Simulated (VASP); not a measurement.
# Mo in VASP: a series of runs

The runs below take Mo through single point, with PBEsol, PBEsol+U.

Everything below comes from runs of VASP 6.6.1. Logs are shortened: lines on timing, memory, paths and dates and some standing lists are left out, and cuts for length are marked.

## Step 1: The cell of the first run

It takes space group Im-3m (No. 229, cubic). Conventional cell: a = 3.208 Å, b = 3.208 Å, c = 3.208 Å, α = 90.00°, β = 90.00°, γ = 90.00°. Mo (site symmetry m-3m) has 14 Mo at 2.78 to 3.21 Å within 3.7 Å.

## Step 2: Single point, PBEsol (strain +0.025 along x and y, +0.025 along z)

Contents of INCAR:

```
SYSTEM = Mo
ALGO = Normal ; EDIFF = 1E-6
ENCUT = 520 ; GGA = PS
ISIF = 2 ; ISMEAR = 0
LASPH = .True. ; LCHARG = .False.
LREAL = .False. ; LWAVE = .False.
NBANDS = 13 ; NELM = 60
PREC = Accurate ; SIGMA = 0.15
```

Contents of KPOINTS:

```
k-points
0
Gamma
  26 26 26
  0 0 0
```

Contents of POSCAR:

```
Mo
1.0
   -1.6037697628      1.6037697628      1.6037697628
    1.6037697628     -1.6037697628      1.6037697628
    1.6037697628      1.6037697628     -1.6037697628
Mo
1
Direct
    0.0000000000      0.0000000000      0.0000000000
```

Potentials or basis: VASP PAW PBE potentials, release 64 (Mo_sv).

On the command line:

```console
> cat potpaw_PBE.64/Mo_sv/POTCAR > POTCAR
> mpirun -np 1 vasp_std > vasp.out
```

OUTCAR:

```text
SYSTEM = Mo
   EDIFF = 1E-6
   ENCUT = 520
   GGA = PS
   ISIF = 2
   ISMEAR = 0
   LASPH = .True.
   LREAL = .False.
   NELM = 60
   PREC = Accurate

 ion  position               nearest neighbor table
   1  0.000  0.000  0.000-

  LATTYP: Found a body centered cubic cell.
 ALAT       =     3.2075395256

  Lattice vectors:

 A1 = (  -1.6037697628,   1.6037697628,   1.6037697628)
 A2 = (   1.6037697628,  -1.6037697628,   1.6037697628)
 A3 = (   1.6037697628,   1.6037697628,  -1.6037697628)

Analysis of symmetry for initial positions (statically):
=====================================================================
 Subroutine PRICEL returns:
 Original cell was already a primitive cell.

 Routine SETGRP: Setting up the symmetry group for a
 body centered cubic supercell.

 Subroutine GETGRP returns: Found 48 space group operations
 (whereof 48 operations were pure point group operations)
 out of a pool of 48 trial point group operations.

The static configuration has the point symmetry O_h .

Analysis of symmetry for dynamics (positions and initial velocities):
=====================================================================
 Subroutine PRICEL returns:
 Original cell was already a primitive cell.

 Routine SETGRP: Setting up the symmetry group for a
 body centered cubic supercell.

 Subroutine GETGRP returns: Found 48 space group operations
 (whereof 48 operations were pure point group operations)
 out of a pool of 48 trial point group operations.

The dynamic configuration has the point symmetry O_h .

 Subroutine INISYM returns: Found 48 space group operations
 (whereof 48 operations are pure point group operations),
 and found     1 'primitive' translations

----------------------------------------------------------------------------------------

                                     Primitive cell

  volume of cell :      16.5001

  direct lattice vectors                    reciprocal lattice vectors
    -1.603769763  1.603769763  1.603769763     0.000000000  0.311765449  0.311765449
     1.603769763 -1.603769763  1.603769763     0.311765449  0.000000000  0.311765449
     1.603769763  1.603769763 -1.603769763     0.311765449  0.311765449  0.000000000

  length of vectors
     2.777810713  2.777810713  2.777810713     0.440902926  0.440902926  0.440902926

  position of ions in fractional coordinates (direct lattice)
     0.000000000  0.000000000  0.000000000

  ion indices of the primitive-cell ions
   primitive index   ion index
                 1           1

----------------------------------------------------------------------------------------

 KPOINTS: k-points

Automatic generation of k-mesh.
 Grid dimensions read from file:
 generate k-points for:   26   26   26

 Generating k-lattice:

  Cartesian coordinates                     Fractional coordinates (reciprocal lattice)
     0.000000000  0.011990979  0.011990979     0.038461538  0.000000000  0.000000000
     0.011990979  0.000000000  0.011990979     0.000000000  0.038461538  0.000000000
     0.011990979  0.011990979  0.000000000     0.000000000  0.000000000  0.038461538

  Length of vectors
     0.016957805  0.016957805  0.016957805

  Shift w.r.t. Gamma in fractional coordinates (k-lattice)
     0.000000000  0.000000000  0.000000000

 Subroutine IBZKPT returns following result:
 ===========================================

 Found    511 irreducible k-points:

 Following reciprocal coordinates:
            Coordinates               Weight
  0.000000  0.000000  0.000000      1.000000
  0.038462  0.000000  0.000000     12.000000
  0.076923  0.000000  0.000000     12.000000
  0.115385  0.000000  0.000000     12.000000
  0.153846  0.000000  0.000000     12.000000
  0.192308  0.000000  0.000000     12.000000
[... 16 lines left out ...]
  0.346154  0.038462  0.000000     48.000000
  0.384615  0.038462 -0.000000     48.000000
 [... further k-points ...]
   k-points           NKPTS =    511   k-points in BZ     NKDIM =    511   number of bands    NBANDS=     13
   number of dos      NEDOS =    301   number of ions     NIONS =      1
   total plane-waves  NPLWV =  13824
   dimension x,y,z NGX =    24 NGY =   24 NGZ =   24
   dimension x,y,z NGXF=    48 NGYF=   48 NGZF=   48
   ions per type =               1
   NGX,Y,Z   is equivalent  to a cutoff of  14.36, 14.36, 14.36 a.u.
   NGXF,Y,Z  is equivalent  to a cutoff of  28.73, 28.73, 28.73 a.u.
 SYSTEM =  Mo
   PREC   = accura    normal or accurate (medium, high low for compatibility)
   ISTART =      0    job   : 0-new  1-cont  2-samecut
   ICHARG =      2    charge: 1-file 2-atom 10-const
   ISPIN  =      1    spin polarized calculation?
   LNONCOLLINEAR =      F non collinear calculations
   LSORBIT =      F    spin-orbit coupling
   LASPH  =      T    aspherical Exc in radial PAW
   ENCUT  =  520.0 eV  38.22 Ry    6.18 a.u.   5.16  5.16  5.16*2*pi/ulx,y,z
   NELM   =     60;   NELMIN=  2; NELMDL= -5     # of ELM steps
   EDIFF  = 0.1E-05   stopping-criterion for ELM
   LREAL  =      F    real-space projection
   EDIFFG = 0.1E-04   stopping-criterion for IOM
   NSW    =      0    number of steps for IOM
   IBRION =     -1    ionic relax: 0-MD 1-quasi-New 2-CG
   NFREE  =      0    steps in history (QN), initial steepest desc. (CG)
   ISIF   =      2    stress and relaxation
   ISYM   =      2    0-nonsym 1-usesym 2-fastsym
   POTIM  = 0.5000    time-step for ionic-motion
   TEBEG  =    0.0;   TEEND  =   0.0 temperature during run
   PSTRESS=    0.0 pullay stress
   NELECT =      14.0000    total number of electrons
   NUPDOWN=      -1.0000    fix difference up-down
   EMIN   =  10.00;   EMAX   =-10.00  energy-range for DOS
   EFERMI =   0.00;   METHOD = LEGACY
   ISMEAR =     0;   SIGMA  =   0.15  broadening in eV -4-tet -1-fermi 0-gaus
   EFERMI_NEDOS =   21; number of points for ismear=-14 and -15
   IALGO  =     38    algorithm
   IMIX   =      4    mixing-type and parameters
     AMIX     =   0.40;   BMIX     =  1.00
     AMIX_MAG =   1.60;   BMIX_MAG =  1.00
  volume/ion in A,a.u.               =      16.50       111.35
  Fermi-wavevector in a.u.,A,eV,Ry     =   1.549847  2.928786 32.681544  2.402026
  Thomas-Fermi vector in A             =   2.654595
   LORBIT       =      0    0 simple, 1 ext, 2 COOP (PROOUT), +10 PAW based schemes
   GGA     = PS    functional components
   LHFCALC =     F    Hartree Fock is set to
   AEXX    =    0.0000 exact exchange contribution
   IVDW    =     0    specifies the selected vdW correction
   LEPSILON=     F    determine dielectric tensor
   LRPA    =     F    only Hartree local field effects (RPA)
 non-spin polarized calculation
 Gauss-broadening in eV      SIGMA  =   0.15
  energy-cutoff  :      520.00
  volume of cell :       16.50
 maximum number of plane-waves:       466
 NGX is ok and might be reduce to    24

 number of electron      13.9999999 magnetization

 Free energy of the ion-electron system (eV)
  ---------------------------------------------------
  ext. energy  EPLUGINS =         0.00000000
  ---------------------------------------------------
  free energy    TOTEN  =       -11.71688629 eV

  energy without entropy =      -11.71016434  energy(sigma->0) =      -11.71352532

 E-fermi :  11.5964     XC(G=0): -13.2259

 val. band max:       11.5950304289   @ k =  -0.1538   0.1538   0.1154
 cond. band min:      11.6192970871   @ k =  -0.3077   0.3462   0.2308
 fundamental gap:      0.0242666582
 Fermi energy:        11.5963691395

 k-point     1 :       0.0000    0.0000    0.0000
  band No.  band energies     occupation
      1     -49.5808      2.00000
      2     -22.9823      2.00000
      3     -22.9823      2.00000
      4     -22.9823      2.00000
      5       4.5163      2.00000
      6      10.3479      2.00000
      7      10.3479      2.00000
      8      10.3479      2.00000
      9      13.1629      0.00000
     10      13.1629      0.00000
     11      26.3355      0.00000
     12      26.3355      0.00000
     13      26.3355      0.00000

 k-point     2 :       0.0385    0.0000    0.0000
  band No.  band energies     occupation
      1     -49.5778      2.00000
      2     -23.0007      2.00000
      3     -22.9881      2.00000
      4     -22.9825      2.00000
      5       4.5787      2.00000
      6      10.3133      2.00000
      7      10.3430      2.00000
      8      10.4053      2.00000
      9      13.1110      0.00000
     10      13.1639      0.00000
     11      26.3817      0.00000
     12      26.4398      0.00000
     13      26.4530      0.00000

 k-point     3 :       0.0769    0.0000    0.0000
  band No.  band energies     occupation
      1     -49.5688      2.00000
      2     -23.0546      2.00000
      3     -23.0049      2.00000
      4     -22.9828      2.00000
      5       4.7621      2.00000
      6      10.2133      2.00000
      7      10.3238      2.00000
      8      10.5766      2.00000
      9      12.9755      0.00000
     10      13.1679      0.00000
     11      26.5067      0.00000
     12      26.7485      0.00000
     13      26.7746      0.00000
[... 305 lines left out ...]
 k-point    23 :       0.3462    0.0385    0.0000
  band No.  band energies     occupation
      1     -49.4024      2.00000
      2     -23.9777      2.00000
      3     -23.3049      2.00000
      4     -22.9963      2.00000
      5       6.8112      2.00000
      6       8.7291      2.00000
      7      11.2259      1.99952
      8      13.0484      0.00000
      9      13.6157      0.00000
     10      14.7300      0.00000
     11      24.3378      0.00000
     12      24.6001      0.00000
     13      30.3390      0.00000

 k-point    24 :       0.3846    0.0385   -0.0000
  band No.  band energies     occupation
      1     -49.3852      2.00000
      2     -24.0668      2.00000
      3     -23.3355      2.00000
      4     -22.9970      2.00000
      5       6.7398      2.00000
      6       8.6015      2.00000
      7      11.8257      0.03058
      8      13.1671      0.00000
      9      13.7216      0.00000
     10      15.3503      0.00000
     11      23.5279      0.00000
     12      24.0481      0.00000
     13      29.3352      0.00000

 [... further k-points ...]
[... 5 lines left out ...]
  --------------------------------------------------------------------------------------
  -------------------------------------------------------------------------------------
  Total       -1.7798833     -1.7798833     -1.7798833      0.0000000      0.0000000      0.0000000
  in kB     -172.8287784   -172.8287784   -172.8287784      0.0000000      0.0000000      0.0000000
  external PRESSURE =    -172.8287784 kB  Pullay stress =       0.0000000 kB

 VOLUME and BASIS-vectors are now :
 -----------------------------------------------------------------------------
  energy-cutoff  :      520.00
  volume of cell :       16.50
      direct lattice vectors                 reciprocal lattice vectors
    -1.603769763  1.603769763  1.603769763     0.000000000  0.311765449  0.311765449
     1.603769763 -1.603769763  1.603769763     0.311765449  0.000000000  0.311765449
     1.603769763  1.603769763 -1.603769763     0.311765449  0.311765449  0.000000000

 POSITION                                       TOTAL-FORCE (eV/Angst)
 -----------------------------------------------------------------------------------
      0.00000      0.00000      0.00000         0.000000      0.000000     -0.000000
 -----------------------------------------------------------------------------------
    total drift:                               -0.000000      0.000000      0.000000

  FREE ENERGIE OF THE ION-ELECTRON SYSTEM (eV)
  ---------------------------------------------------
  free  energy   TOTEN  =       -11.7168862900 eV

  energy  without entropy=      -11.7101643431  energy(sigma->0) =      -11.71352532
```

Wall time 2.3 min (1 thread of Intel Xeon 8259CL, shared host); peak memory 0.23 GiB.

Results:

```yaml
Free_energy: -11.7169 eV
Pressure: -17.3 GPa
Band_gap_on_the_k_mesh: zero (bands 7 and 8 overlap by 4.98 eV)
```

Levels at points of the mesh, in eV from the Fermi level:
```
           k point  band 4  band 5  band 6  band 7  band 8  band 9  band 10  band 11
(0.00, 0.00, 0.00)  -34.58   -7.08   -1.25   -1.25   -1.25    1.57     1.57    14.74
(0.50, 0.00, 0.00)  -34.59   -5.02   -3.15    1.44    1.57    2.16     4.43    10.84
(0.50, 0.50, 0.50)  -35.40   -5.05   -5.05    3.73    3.73    3.73     8.63     8.63
```

Caveat: the cell differs from its parent crystal (strain +0.025 along x and y, +0.025 along z); the cell stands under tension; the PAW data sets were made with another functional, which shifts forces and pressure a little.

## Step 3: Single point, PBEsol (strain +0.050 along x and y, +0.050 along z)

Contents of INCAR:

```
ALGO = Fast ; EDIFF = 1E-6
ENCUT = 520 ; GGA = PS
ISIF = 2 ; ISMEAR = 0
LASPH = True ; LCHARG = False
LREAL = False ; LWAVE = False
NBANDS = 13 ; NELM = 60
PREC = Accurate ; SIGMA = 0.15
```

Contents of KPOINTS:

```
k-points
0
Gamma
  26 26 26
```

Contents of POSCAR:

```
Mo
1.0
   -1.6428860985      1.6428860985      1.6428860985
    1.6428860985     -1.6428860985      1.6428860985
    1.6428860985      1.6428860985     -1.6428860985
Mo
1
Direct
    0.0000000000      0.0000000000      0.0000000000
```

Potentials or basis: VASP PAW PBE potentials, release 64 (Mo_sv).

On the command line:

```console
> cat potpaw_PBE.64/Mo_sv/POTCAR > POTCAR
> mpirun -np 1 vasp_std > vasp.out
```

Wall time 2.5 min (1 thread of Intel Xeon 8259CL, shared host); peak memory 0.23 GiB.

It converged, with:

```yaml
Free_energy: -11.5326 eV
Pressure: -29.6 GPa
Band_gap_on_the_k_mesh: zero (bands 7 and 8 overlap by 4.48 eV)
```

Levels at points of the mesh, in eV from the Fermi level:
| k point | band 3 | band 4 | band 5 | band 6 | band 7 | band 8 | band 9 | band 10 | band 11 | band 12 |
| --- | --- | --- | --- | --- | --- | --- | --- | --- | --- | --- |
| (0.00, 0.00, 0.00) | -34.72 | -34.72 | -6.81 | -1.13 | -1.13 | -1.13 | 1.44 | 1.44 | 14.61 | 14.61 |
| (0.50, 0.00, 0.00) | -35.02 | -34.72 | -4.61 | -2.84 | 1.24 | 1.42 | 1.94 | 3.97 | 9.84 | 11.67 |
| (0.50, 0.50, 0.50) | -35.38 | -35.38 | -4.55 | -4.55 | 3.35 | 3.35 | 3.35 | 8.14 | 8.14 | 8.14 |

Caveat: the cell differs from its parent crystal (strain +0.050 along x and y, +0.050 along z); the cell stands under tension; the PAW data sets were made with another functional, which shifts forces and pressure a little.

(Part 1 of 2 ends here.)

The gap in the log of VASP goes by the Fermi energy; the results here count the filled bands.